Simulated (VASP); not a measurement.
Input of a VASP 6.6.1 run:

Contents of INCAR:

```
SYSTEM = Li
PREC = Accurate
ENCUT = 750
EDIFF = 1E-6
ISMEAR = -1
SIGMA = 0.05
LREAL = .FALSE.
LASPH = .TRUE.
NELM = 120
ALGO = Normal
ISIF = 2
LWAVE = .FALSE.
LCHARG = .FALSE.
GGA = PE
NBANDS = 12
GGA_COMPAT = .FALSE.
```

The input KPOINTS:

```
regular mesh
0
G
  12 12 12
  0 0 0
```

Contents of POSCAR:

```
Li
1.0
    1.5660039554      0.9041328052      7.5883000000
   -1.5660039554      0.9041328052      7.5883000000
    0.0000000000     -1.8082656104      7.5883000000
Li
3
Direct
    0.0000000000      0.0000000000      0.0000000000
    0.2220000000      0.2220000000      0.2220000000
    0.7780000000      0.7780000000      0.7780000000
```

Potentials or basis: VASP PAW PBE potentials, release 64 (Li_sv).

Launch:

```console
$ cat potpaw_PBE.64/Li_sv/POTCAR > POTCAR
$ mpirun -np 1 vasp_std > vasp.out
```

(1) What does it give for the largest force?

(2) Predict the band gap on the k mesh.

Results:

(1) 0.008 eV/Å.

(2) zero (an odd number of electrons rules out a gap without spin polarisation).

Caveat: the cell differs from its parent crystal (equal xx and yy strain of +1 %).

The PBE single point behind this (3 atoms in its input) took 19 min of wall time on one MPI rank of virtual AMD Turin. The host was shared, so the time is rough.
